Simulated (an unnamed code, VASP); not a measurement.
## AlGa3O6: VASP beside the unnamed code

```xyz
10
Lattice="2.4720 1.4272 4.4450 -2.4720 1.4272 4.4450 0.0000 -2.8544 4.4450" Properties=species:S:1:pos:R:3 pbc="T T T"
Al    0.0000    0.0000    4.6733
Ga    0.0000    0.0000    1.8802
Ga    0.0000    0.0000    8.6007
Ga    0.0000    0.0000   11.4072
O    -0.9984    1.4449    7.8149
O    -0.7521   -1.5871    7.8149
O     1.7505    0.1422    7.8149
O     0.9436   -1.3678    5.5563
O     0.7128    1.5011    5.5563
O    -1.6563   -0.1333    5.5563
```

Alike in both runs: functional PBEsol; k mesh 6 × 6 × 6; occupations gaussian, width 0.02 eV; no spin polarisation.

The unnamed code relaxed the structure, and its values are those at the end. VASP's run is a single point on that final structure, the one shown.

```csv
,VASP,unnamed code
version,VASP 6.6.1,unnamed code
potentials or method,"VASP PAW PBE potentials, release 64 (Al, Ga_d, O)","scalar-relativistic, plane waves, PAW"
plane-wave cutoff (eV),520,420
valence electrons in the cell,78,78
```

|  | VASP | unnamed code | unnamed code less VASP |
| --- | --- | --- | --- |
| gap on the k mesh at the Fermi level (eV) | 3.32 | 3.32 | -0.006 |
| least direct gap on the mesh (eV) | 3.51 | 3.50 | -0.007 |
| pressure (GPa) | 0.5 | 0.0 | -0.49 |
| rms of the force components (eV/Å) | 0.015 | 0.001 | -0.0133 |

VASP's potentials were made for PBE, not for PBEsol. The functional is the same, so the differences come from potentials, cutoffs and numerics.

Run times:

|  | VASP | unnamed code |
| --- | --- | --- |
| wall time | not given | 34 s |
| run on | 1 core | 4 threads |
| processor | Intel Xeon Platinum 8488C (Sapphire Rapids) | Arm Neoverse V1 |
| launch command | `mpirun -np 1 vasp_std > vasp.out` | `dft run input.yaml --threads 4 --pin off --max-ram 10240MiB --backend cpu --events-out ev --progress --plain --runs-dir out` |

Each run was timed once on a host shared with other jobs, which can slow it. The unnamed code's time covers its whole relaxation, of 6 steps. The unnamed code was a development build. These times show the scale of the cost.
